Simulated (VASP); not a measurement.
**InSe: single point with PBEsol+D3(BJ)**

InSe, a slab with vacuum:

```
Se In
1.0
     3.87741    0.00000    0.00000
    -1.93870    3.35794    0.00000
     0.00000    0.00000   28.76000
Se In
2 2
Direct
  0.66667 0.33333 0.26855
  0.66667 0.33333 0.45712
  0.33333 0.66667 0.31517
  0.33333 0.66667 0.41067
```

```yaml
Program: VASP 6.6.1
Task: single point
Functional: PBEsol
Dispersion: D3(BJ)
Potentials_or_basis: VASP PAW PBE potentials, release 64 (Se, In_d)
Cutoff: 400 eV
k_mesh: 12 × 12 × 1
Occupations: gaussian, width 0.04 eV
Spin: no spin polarisation
Dipole_correction: yes
Further_INCAR_settings: ALGO = Normal; EDIFF = 1e-06; NBANDS = 27; NELMDL = -8
```

```json
{
  "Largest force": "0.063 eV/Å",
  "Band gap on the k mesh": "2.11 eV",
  "Dispersion energy per atom": "-0.216 eV"
}
```

Forces on the atoms (eV/Å):
```
Se   0.000  0.000 -0.025
Se   0.000  0.000  0.063
In   0.000  0.000  0.011
In   0.000  0.000 -0.050
```

Levels at points of the mesh, in eV from the valence-band top:
| k point | band 15 | band 16 | band 17 | band 18 | band 19 | band 20 | band 21 | band 22 | band 23 | band 24 |
| --- | --- | --- | --- | --- | --- | --- | --- | --- | --- | --- |
| (0.00, 0.00, 0.00) | -0.15 | -0.08 | -0.08 | 0.00 | 0.00 | 2.11 | 3.35 | 5.61 | 5.61 | 5.77 |
| (0.50, 0.00, 0.00) | -2.59 | -1.57 | -1.27 | -1.08 | -0.97 | 2.42 | 2.60 | 4.26 | 4.67 | 5.60 |

Run time: 5.2 min on 1 thread of Intel(R) Xeon(R) Processor (Emerald Rapids) (shared host), peak memory 0.42 GiB.

Caveat: the PAW data sets were made with another functional, which shifts forces and pressure a little; spin-orbit coupling is left out, which moves the levels of the heavy elements.
